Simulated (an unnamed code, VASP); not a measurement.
## Two plane-wave programs on Si

```xyz
2
Lattice="1.3138 0.7585 4.9500 -1.3138 0.7585 4.9500 0.0000 -1.5170 4.9500" Properties=species:S:1:pos:R:3 pbc="T T T"
Si    0.0000    0.0000    1.2611
Si    0.0000    0.0000   13.5890
```

Alike in both runs: task relaxation of cell and atoms; functional PBE; k mesh 15 × 15 × 15; occupations gaussian, width 0.1 eV; no spin polarisation.

|  | VASP | unnamed code |
| --- | --- | --- |
| version | VASP 6.6.1 | unnamed code |
| potentials or method | VASP PAW PBE potentials, release 64 (Si), cutoff 600 eV | scalar-relativistic, plane waves, PAW |
| valence electrons in the cell | 8 | 8 |

|  | VASP | unnamed code | unnamed code less VASP |
| --- | --- | --- | --- |
| gap on the k mesh at the Fermi level, each at its own relaxed structure (eV) | none | none | - |
| relaxed volume (Å³/atom) | 14.86 | 14.85 | -0.005 |
| relaxed cell length with the largest relative difference (Å) | 5.173 | 5.172 | -0.0017 |

A gap of «none» marks a metal or a gap that the smearing closes.

Time and hardware:

|  | VASP | unnamed code |
| --- | --- | --- |
| wall time | not given | 14 s |
| run on | 1 core | 2 threads |
| processor | Intel Xeon Platinum 8488C (Sapphire Rapids) | AMD EPYC 7R43 (Zen 3) |
| launch command | `mpirun -np 1 vasp_std > vasp.out` | `dft run input.yaml --threads 2 --pin off --max-ram 5120MiB --backend cpu --events-out ev --progress --plain --runs-dir out` |

Each run was timed once on a host shared with other jobs, which can slow it. The unnamed code's time covers its whole relaxation, of 4 steps. The unnamed code was a development build.
